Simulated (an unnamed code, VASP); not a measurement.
## MoSeS in VASP and in the unnamed code

INCAR

```
SYSTEM = MoSeS
PREC     = Accurate       ! precision mode
ENCUT    = 400            ! plane-wave cutoff, eV
EDIFF    = 1E-6           ! SCF threshold, eV
ISMEAR   = 0              ! smearing method
SIGMA    = 0.04           ! smearing width, eV
LREAL    = .FALSE.        ! projectors in reciprocal space
LASPH    = .TRUE.         ! aspherical terms in the spheres
NELM     = 120            ! most SCF steps
ALGO     = Normal         ! electronic algorithm
ISIF     = 2              ! what is computed and relaxed
LWAVE    = .FALSE.        ! write WAVECAR
LCHARG   = .FALSE.        ! write CHGCAR
LDIPOL   = .TRUE.       
IDIPOL   = 3            
DIPOL    = 0.5 0.5 0.619
GGA      = PS             ! functional
IVDW     = 12             ! dispersion correction
NBANDS   = 20             ! bands
GGA_COMPAT= .FALSE.      
NELMDL   = -8
```

File KPOINTS:

```
regular mesh
0
G
  12 12 1
  0 0 0
```

The input POSCAR:

```
MoSeS
1.0
    3.1497305577      0.0000000000      0.0000000000
   -1.5748652788      2.7277466780      0.0000000000
    0.0000000000      0.0000000000     24.5400000000
S Mo Se
1 1 1
Direct
    0.0000000000      0.0000000000      0.5535551126
    0.3333333333      0.6666666667      0.6160550580
    0.0000000000      0.0000000000      0.6859140749
```

Input for the unnamed code:

```yaml
crystal:
  lattice:
    - [3.1497305577, 0.0, 0.0]
    - [-1.5748652788, 2.727746678, 0.0]
    - [0.0, 0.0, 24.54]
  atoms:
    - { symbol: S, position: [0.0, 0.0, 0.5535551126] }
    - { symbol: Mo, position: [0.3333333333, 0.6666666667, 0.616055058] }
    - { symbol: Se, position: [0.0, 0.0, 0.6859140749] }
basis:
  ecutwfc: 420
kpoints:
  mp_grid: { grid: [12, 12, 1] }
hamiltonian:
  xc: pbesol
  dispersion: d3bj
  pseudopotentials: { kind: paw, paw: { folder: soft_1 } }
scf:
  occupations: { method: gaussian, width: 0.04 }
  n_extra_bands: 7
  max_iter: 160
output:
  forces: true
  eigenvalues: true
  write_density: true
  write_potential: true
  elf: true
  volumetric_format: npy
efield:
  axis: 3
  dipole_correction: true
```

Alike in both runs: task single point; functional PBEsol; dispersion D3(BJ); k mesh 12 × 12 × 1; occupations gaussian, width 0.04 eV; no spin polarisation.

|  | VASP | unnamed code |
| --- | --- | --- |
| version | VASP 6.6.1 | unnamed code |
| potentials or method | VASP PAW PBE potentials, release 64 (S, Mo_sv, Se), cutoff 400 eV | scalar-relativistic, plane waves, PAW |
| valence electrons in the cell | 26 | 36 |

VASP gave:

```
gap on the k mesh at the Fermi level (eV) : 1.69
least direct gap on the mesh (eV)         : 1.90
rms of the force components (eV/Å)        : 0.050
```

Task: What did the unnamed code give for the same quantities?

Result: gap on the k mesh at the Fermi level (eV): 1.68; least direct gap on the mesh (eV): 1.89; rms of the force components (eV/Å): 0.053.

VASP's potentials were made for PBE, not for PBEsol, and the unnamed code warns of the same on its side. Atom by atom the forces differ by 0.024 eV/Å (rms over components). VASP's potentials hold 26 valence electrons a cell and the unnamed code's 36, so a difference there can come from the potentials and not from the codes.

How long it took:

- unnamed code: 8.1 s of wall time on 2 threads of an Intel Xeon Platinum 8259CL (Skylake/Cascade Lake), started by `dft run input.yaml --threads 2 --pin off --max-ram 5120MiB --backend cpu --events-out ev --progress --plain --runs-dir out`.

Each run was timed once on a shared host, so it is rough. A run may also have computed things that aren't shown. The unnamed code was a development build. These times show the scale of the cost.
